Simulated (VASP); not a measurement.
# H (I4/mmm) in VASP: relaxation of cell and atoms with PBEsol

Aim: the relaxation of cell and atoms of H with PBEsol.

Everything below comes from runs of VASP 6.6.1. Logs are shortened: lines on timing, memory, paths and dates and some standing lists are left out, and cuts for length are marked.

### 1 The cell of the first run

It takes space group I4/mmm (No. 139, tetragonal). The conventional cell has a = 3.383 Å, b = 3.383 Å, c = 4.117 Å, α = 90.00°, β = 90.00°, γ = 90.00°. Within 1.0 Å of H (site symmetry 4mm) lie 1 H at 0.74 Å.

### 2 Relaxation of cell and atoms, PBEsol

The input, INCAR:

```
SYSTEM = H
  ALGO = Normal
  EDIFF = 1E-7
  EDIFFG = -0.002
  ENCUT = 1230
  GGA = PS
  GGA_COMPAT = .False.
  IBRION = 2
  ISIF = 3
  ISMEAR = -1
  LASPH = .True.
  LCHARG = .False.
  LREAL = .False.
  LWAVE = .False.
  NELM = 120
  NELMIN = 4
  NSW = 100
  PREC = Accurate
  SIGMA = 0.05
```

The input, KPOINTS:

```
k-points
0
Gamma
  18 18 18
  0 0 0
```

The input, POSCAR:

```
H
1.0
   -1.6915344700      1.6915344700      2.0584739900
    1.6915344700     -1.6915344700      2.0584739900
    1.6915344700      1.6915344700     -2.0584739900
H
2
Direct
    0.9098622900      0.9098622900      0.0000000000
    0.0901377100      0.0901377100      0.0000000000
```

Potentials or basis: VASP PAW PBE potentials, release 64 (H_h).

The run is started by

```console
$ cat potpaw_PBE.64/H_h/POTCAR > POTCAR
$ mpirun -np 1 vasp_std > vasp.out
```

OUTCAR:

```text
SYSTEM = H
   EDIFF = 1E-7
   EDIFFG = -0.002
   ENCUT = 1230
   GGA = PS
   IBRION = 2
   ISIF = 3
   ISMEAR = -1
   LASPH = .True.
   LREAL = .False.
   NELM = 120
   NELMIN = 4
   NSW = 100
   PREC = Accurate

 ion  position               nearest neighbor table
   1  0.910  0.910  0.000-   2 0.74
   2  0.090  0.090  0.000-   1 0.74

  LATTYP: Found a body centered tetragonal cell.
 ALAT       =     3.3830689400
 C/A-ratio  =     1.2169270130

  Lattice vectors:

 A1 = (  -1.6915344700,   1.6915344700,   2.0584739900)
 A2 = (   1.6915344700,  -1.6915344700,   2.0584739900)
 A3 = (   1.6915344700,   1.6915344700,  -2.0584739900)

Analysis of symmetry for initial positions (statically):
=====================================================================
 Subroutine PRICEL returns:
 Original cell was already a primitive cell.

 Routine SETGRP: Setting up the symmetry group for a
 body centered tetragonal supercell.

 Subroutine GETGRP returns: Found 16 space group operations
 (whereof 16 operations were pure point group operations)
 out of a pool of 16 trial point group operations.

The static configuration has the point symmetry D_4h.

Analysis of symmetry for dynamics (positions and initial velocities):
=====================================================================
 Subroutine PRICEL returns:
 Original cell was already a primitive cell.

 Routine SETGRP: Setting up the symmetry group for a
 body centered tetragonal supercell.

 Subroutine GETGRP returns: Found 16 space group operations
 (whereof 16 operations were pure point group operations)
 out of a pool of 16 trial point group operations.

The dynamic configuration has the point symmetry D_4h.

 Subroutine INISYM returns: Found 16 space group operations
 (whereof 16 operations are pure point group operations),
 and found     1 'primitive' translations

----------------------------------------------------------------------------------------

                                     Primitive cell

  volume of cell :      23.5596

  direct lattice vectors                    reciprocal lattice vectors
    -1.691534470  1.691534470  2.058473990     0.000000000  0.295589602  0.242898381
     1.691534470 -1.691534470  2.058473990     0.295589602  0.000000000  0.242898381
     1.691534470  1.691534470 -2.058473990     0.295589602  0.295589602  0.000000000

  length of vectors
     3.155929799  3.155929799  3.155929799     0.382587031  0.382587031  0.418026823

  position of ions in fractional coordinates (direct lattice)
     0.909862290  0.909862290  0.000000000
     0.090137710  0.090137710  0.000000000

  ion indices of the primitive-cell ions
   primitive index   ion index
                 1           1
                 2           2

----------------------------------------------------------------------------------------

 KPOINTS: k-points

Automatic generation of k-mesh.
 Grid dimensions read from file:
 generate k-points for:   18   18   18

 Generating k-lattice:

  Cartesian coordinates                     Fractional coordinates (reciprocal lattice)
     0.000000000  0.016421645  0.013494355     0.055555556  0.000000000  0.000000000
     0.016421645  0.000000000  0.013494355     0.000000000  0.055555556  0.000000000
     0.016421645  0.016421645  0.000000000     0.000000000  0.000000000  0.055555556

  Length of vectors
     0.021254835  0.021254835  0.023223712

  Shift w.r.t. Gamma in fractional coordinates (k-lattice)
     0.000000000  0.000000000  0.000000000

 Subroutine IBZKPT returns following result:
 ===========================================

 Found    480 irreducible k-points:

 Following reciprocal coordinates:
            Coordinates               Weight
  0.000000  0.000000  0.000000      1.000000
  0.055556 -0.000000  0.000000      8.000000
  0.111111 -0.000000  0.000000      8.000000
  0.166667 -0.000000  0.000000      8.000000
  0.222222 -0.000000  0.000000      8.000000
  0.277778 -0.000000  0.000000      8.000000
[... 16 lines left out ...]
 -0.277778  0.055556 -0.000000     16.000000
 -0.222222  0.055556  0.000000     16.000000
 [... further k-points ...]
   k-points           NKPTS =    480   k-points in BZ     NKDIM =    480   number of bands    NBANDS=      5
   number of dos      NEDOS =    301   number of ions     NIONS =      2
   total plane-waves  NPLWV =  46656
   dimension x,y,z NGX =    36 NGY =   36 NGZ =   36
   dimension x,y,z NGXF=    72 NGYF=   72 NGZF=   72
   ions per type =               2
   NGX,Y,Z   is equivalent  to a cutoff of  18.96, 18.96, 18.96 a.u.
   NGXF,Y,Z  is equivalent  to a cutoff of  37.93, 37.93, 37.93 a.u.
 SYSTEM =  H
   PREC   = accura    normal or accurate (medium, high low for compatibility)
   ISTART =      0    job   : 0-new  1-cont  2-samecut
   ICHARG =      2    charge: 1-file 2-atom 10-const
   ISPIN  =      1    spin polarized calculation?
   LNONCOLLINEAR =      F non collinear calculations
   LSORBIT =      F    spin-orbit coupling
   LASPH  =      T    aspherical Exc in radial PAW
   ENCUT  = 1230.0 eV  90.40 Ry    9.51 a.u.   9.02  9.02  9.02*2*pi/ulx,y,z
   NELM   =    120;   NELMIN=  4; NELMDL= -5     # of ELM steps
   EDIFF  = 0.1E-06   stopping-criterion for ELM
   LREAL  =      F    real-space projection
   EDIFFG = -.2E-02   stopping-criterion for IOM
   NSW    =    100    number of steps for IOM
   IBRION =      2    ionic relax: 0-MD 1-quasi-New 2-CG
   NFREE  =      1    steps in history (QN), initial steepest desc. (CG)
   ISIF   =      3    stress and relaxation
   ISYM   =      2    0-nonsym 1-usesym 2-fastsym
   POTIM  = 0.5000    time-step for ionic-motion
   TEBEG  =    0.0;   TEEND  =   0.0 temperature during run
   PSTRESS=    0.0 pullay stress
   NELECT =       2.0000    total number of electrons
   NUPDOWN=      -1.0000    fix difference up-down
   EMIN   =  10.00;   EMAX   =-10.00  energy-range for DOS
   EFERMI =   0.00;   METHOD = LEGACY
   ISMEAR =    -1;   SIGMA  =   0.05  broadening in eV -4-tet -1-fermi 0-gaus
   EFERMI_NEDOS =   21; number of points for ismear=-14 and -15
   IALGO  =     38    algorithm
   IMIX   =      4    mixing-type and parameters
     AMIX     =   0.40;   BMIX     =  1.00
     AMIX_MAG =   1.60;   BMIX_MAG =  1.00
  volume/ion in A,a.u.               =      11.78        79.49
  Fermi-wavevector in a.u.,A,eV,Ry     =   0.719497  1.359653  7.043413  0.517676
  Thomas-Fermi vector in A             =   1.808708
   LORBIT       =      0    0 simple, 1 ext, 2 COOP (PROOUT), +10 PAW based schemes
   GGA     = PS    functional components
   LHFCALC =     F    Hartree Fock is set to
   AEXX    =    0.0000 exact exchange contribution
   IVDW    =     0    specifies the selected vdW correction
   LEPSILON=     F    determine dielectric tensor
   LRPA    =     F    only Hartree local field effects (RPA)
 conjugate gradient relaxation of ions
 non-spin polarized calculation
  energy-cutoff  :     1230.00
  volume of cell :       23.56
 maximum number of plane-waves:      2336
   NGX = 19   NGY = 19   NGZ = 19

--------------------------------------- Ionic step        1  -------------------------------------------

 number of electron       2.0000000 magnetization

 Free energy of the ion-electron system (eV)
  ---------------------------------------------------
  ext. energy  EPLUGINS =         0.00000000
  ---------------------------------------------------
  free energy    TOTEN  =        -6.41629228 eV

  energy without entropy =       -6.41629228  energy(sigma->0) =       -6.41629228

------------------------ aborting loop because EDIFF is reached ----------------------------------------

  FORCE on cell =-STRESS in cart. coord.  units (eV):
  Direction    XX          YY          ZZ          XY          YZ          ZX
  --------------------------------------------------------------------------------------
  -------------------------------------------------------------------------------------
  Total        0.0150391      0.0150391      0.4719954      0.0000000      0.0000000      0.0000000
  in kB        1.0227397      1.0227397     32.0982407      0.0000000      0.0000000      0.0000000
  external PRESSURE =      11.3812400 kB  Pullay stress =       0.0000000 kB
[... 89 lines left out ...]
  FREE ENERGIE OF THE ION-ELECTRON SYSTEM (eV)
  ---------------------------------------------------
  free  energy   TOTEN  =        -6.4215391802 eV

  energy  without entropy=       -6.4215391801  energy(sigma->0) =       -6.42153918

[... ionic steps 4 to 24 ...]

--------------------------------------- Ionic step       25  -------------------------------------------

 number of electron       2.0000000 magnetization

------------------------ aborting loop because EDIFF is reached ----------------------------------------

  FORCE on cell =-STRESS in cart. coord.  units (eV):
  Direction    XX          YY          ZZ          XY          YZ          ZX
  --------------------------------------------------------------------------------------
  -------------------------------------------------------------------------------------
  Total       -0.0016012     -0.0016012      0.0186438      0.0000000     -0.0000000     -0.0000000
  in kB       -0.0944923     -0.0944923      1.1002423      0.0000000     -0.0000000     -0.0000000
  external PRESSURE =       0.3037525 kB  Pullay stress =       0.0000000 kB
[... 57 lines left out ...]
  energy  without entropy=       -6.4225886698  energy(sigma->0) =       -6.42258867

--------------------------------------- Ionic step       27  -------------------------------------------

 number of electron       2.0000000 magnetization

 Free energy of the ion-electron system (eV)
  ---------------------------------------------------
  ext. energy  EPLUGINS =         0.00000000
  ---------------------------------------------------
  free energy    TOTEN  =        -6.42259349 eV

  energy without entropy =       -6.42259349  energy(sigma->0) =       -6.42259349

 E-fermi :  -7.3112     XC(G=0):  -5.0151

 val. band max:       -8.2678661398   @ k =   0.5000   0.5000   0.5000
 cond. band min:       0.5939392248   @ k =   0.5000  -0.0000   0.0000
 fundamental gap:      8.8618053646
 Fermi energy:        -7.3111698197

 k-point     1 :       0.0000    0.0000    0.0000
  band No.  band energies     occupation
      1     -10.2004      2.00000
      2       4.4955      0.00000
      3       7.8452      0.00000
      4      13.7911      0.00000
      5      13.7911      0.00000

 k-point     2 :       0.0556   -0.0000    0.0000
  band No.  band energies     occupation
      1     -10.1687      2.00000
      2       4.3430      0.00000
      3       7.9107      0.00000
      4      13.4283      0.00000
      5      13.5359      0.00000
[... 169 lines left out ...]
 k-point    24 :      -0.2222    0.0556    0.0000
  band No.  band energies     occupation
      1      -9.7955      2.00000
      2       3.0927      0.00000
      3       7.7281      0.00000
      4      11.0017      0.00000
      5      12.8440      0.00000

 [... further k-points ...]

------------------------ aborting loop because EDIFF is reached ----------------------------------------

  FORCE on cell =-STRESS in cart. coord.  units (eV):
  Direction    XX          YY          ZZ          XY          YZ          ZX
  --------------------------------------------------------------------------------------
  -------------------------------------------------------------------------------------
  Total       -0.0011666     -0.0011666      0.0001271     -0.0000000     -0.0000000      0.0000000
  in kB       -0.0691722     -0.0691722      0.0075337     -0.0000000     -0.0000000      0.0000000
  external PRESSURE =      -0.0436036 kB  Pullay stress =       0.0000000 kB
[... 17 lines left out ...]
  FREE ENERGIE OF THE ION-ELECTRON SYSTEM (eV)
  ---------------------------------------------------
  free  energy   TOTEN  =        -6.4225934886 eV

  energy  without entropy=       -6.4225934885  energy(sigma->0) =       -6.42259349

 reached required accuracy - stopping structural energy minimisation
```

Run time: 29 min. Hardware: 1 thread of Intel Xeon Platinum 8488C (Sapphire Rapids), shared host; peak memory 0.33 GiB.

Results:

* Free energy: -6.4226 eV
* Relaxed volume: 13.51 Å³/atom
* Relaxed cell: a = 3.309 Å, b = 3.309 Å, c = 3.309 Å, α = 115.74°, β = 115.74°, γ = 97.56°
* Space group after relaxing (to 0.1 Å): I4/mmm (No. 139)
* Energy gained by relaxing: 3.2 meV/atom
* Ionic steps: 27
* Pressure after relaxing: 0.0 GPa
* Band gap on the k mesh: 8.86 eV (least direct gap 9.51 eV)

The path:
| step | energy change (eV) | largest force (eV/Å) | pressure (GPa) | volume (Å³) |
| --- | --- | --- | --- | --- |
| 1 | 0.0000 | 0.6057 | 1.14 | 23.56 |
| 2 | 0.0318 | 1.4092 | -2.48 | 23.85 |
| 3 | -0.0052 | 0.0179 | 0.08 | 23.63 |
| 4 | -0.0052 | 0.0049 | 0.10 | 23.63 |
| 5 | -0.0052 | 0.0064 | 0.12 | 23.63 |
| 6 | -0.0053 | 0.0057 | 0.12 | 23.65 |
| 7 | -0.0053 | 0.0036 | 0.11 | 23.72 |
| 8 | -0.0054 | 0.0003 | 0.10 | 23.85 |
| 9 | -0.0056 | 0.0079 | 0.08 | 24.12 |
| 10 | -0.0058 | 0.0210 | 0.03 | 24.66 |
| 11 | -0.0062 | 0.0396 | -0.03 | 25.77 |
| 12 | -0.0062 | 0.0018 | 0.03 | 25.82 |
| 13 | -0.0062 | 0.0083 | 0.04 | 25.84 |
| 14 | -0.0062 | 0.0103 | 0.04 | 25.86 |
| 15 | -0.0062 | 0.0160 | 0.05 | 25.92 |
| 16 | -0.0062 | 0.0277 | 0.07 | 26.04 |
| 17 | -0.0062 | 0.0516 | 0.10 | 26.29 |
| 18 | -0.0062 | 0.0514 | 0.10 | 26.30 |
| 19 | -0.0062 | 0.0508 | 0.09 | 26.31 |
| 20 | -0.0062 | 0.0497 | 0.09 | 26.34 |
| 21 | -0.0062 | 0.0475 | 0.09 | 26.41 |
| 22 | -0.0063 | 0.0431 | 0.08 | 26.53 |
| 23 | -0.0063 | 0.0346 | 0.06 | 26.79 |
| 24 | -0.0063 | 0.0193 | 0.02 | 27.30 |
| 25 | -0.0063 | 0.0239 | 0.03 | 27.15 |
| 26 | -0.0063 | 0.0155 | 0.02 | 27.11 |
| 27 | -0.0063 | 0.0012 | 0.00 | 27.02 |

Final structure:
```
H
1.0
    -1.76007    1.76007    2.18060
     1.76007   -1.76007    2.18060
     1.76007    1.76007   -2.18060
H
2
Direct
  0.91293 0.91293 0.00000
  0.08707 0.08707 0.00000
```

Caveat: this functional lacks dispersion, which holds the molecules together, so the pressure and a relaxed volume are unreliable; the PAW data sets were made with another functional, which shifts forces and pressure a little. A k mesh can miss the band edges.
